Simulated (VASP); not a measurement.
The system is AlGa3Sb4.

```
Al Ga Sb
1.0
     5.73373    0.00000    0.00000
     0.00000    5.73373    0.00000
     0.00000    0.00000    5.73373
Al Ga Sb
1 3 4
Direct
  0.00000 0.00000 0.00000
  0.50000 0.50000 0.00000
  0.50000 0.00000 0.50000
  0.00000 0.50000 0.50000
  0.75571 0.75571 0.24429
  0.75571 0.24429 0.75571
  0.24429 0.75571 0.75571
  0.24429 0.24429 0.24429
```

```yaml
Program: VASP 6.6.1
Task: relaxation of cell and atoms
Functional: PBE
Potentials_or_basis: VASP PAW PBE potentials, release 64 (Al, Ga_d, Sb_d_GW)
Cutoff: 500 eV
k_mesh: 4 × 4 × 4
Occupations: gaussian, width 0.1 eV
Spin: no spin polarisation
```

At the start: pressure 19.8 GPa; volume 23.56 Å³/atom.

Task: Where does the relaxation end?

Result: Over 6 steps the energy falls by 330.3 meV/atom and the volume is 30.08 Å³/atom (+27.7 %); space group P-43m (No. 215, to 0.1 Å) before and after.

Step by step:
```csv
step,energy change (eV),largest force (eV/Å),pressure (GPa),volume (Å³)
1,0.0000,1.1177,19.78,188.50
2,-1.9241,0.0261,-5.05,279.50
3,-2.6311,0.2498,-0.07,240.27
4,-2.6306,0.2382,-0.26,241.39
5,-2.6393,0.1201,-0.22,241.00
6,-2.6427,0.0205,-0.16,240.65
```

Final structure:
```cif
data_structure
_symmetry_space_group_name_H-M 'P 1'
_symmetry_Int_Tables_number 1
_cell_length_a 6.2201
_cell_length_b 6.2201
_cell_length_c 6.2201
_cell_angle_alpha 90.000
_cell_angle_beta 90.000
_cell_angle_gamma 90.000
_cell_volume 240.65
loop_
_atom_site_label
_atom_site_type_symbol
_atom_site_fract_x
_atom_site_fract_y
_atom_site_fract_z
_atom_site_occupancy
Al1 Al 0.00000 0.00000 0.00000 1
Ga1 Ga 0.50000 0.50000 0.00000 1
Ga2 Ga 0.50000 0.00000 0.50000 1
Ga3 Ga 0.00000 0.50000 0.50000 1
Sb1 Sb 0.75016 0.75016 0.24984 1
Sb2 Sb 0.75016 0.24984 0.75016 1
Sb3 Sb 0.24984 0.75016 0.75016 1
Sb4 Sb 0.24984 0.24984 0.24984 1
```

Caveat: the volume moved by over 15 % at a fixed basis, so the end points are rough; the relaxation stopped at a loose force limit of 0.05 eV/Å, so its end isn't a converged minimum.

The PBE cell relaxation behind this (8 atoms in its input) took 14 min on one MPI rank of Intel Xeon Platinum 8259CL (Skylake/Cascade Lake). Launch command: `mpirun -np 1 vasp_std > vasp.out`. The host was shared, so the time is rough.
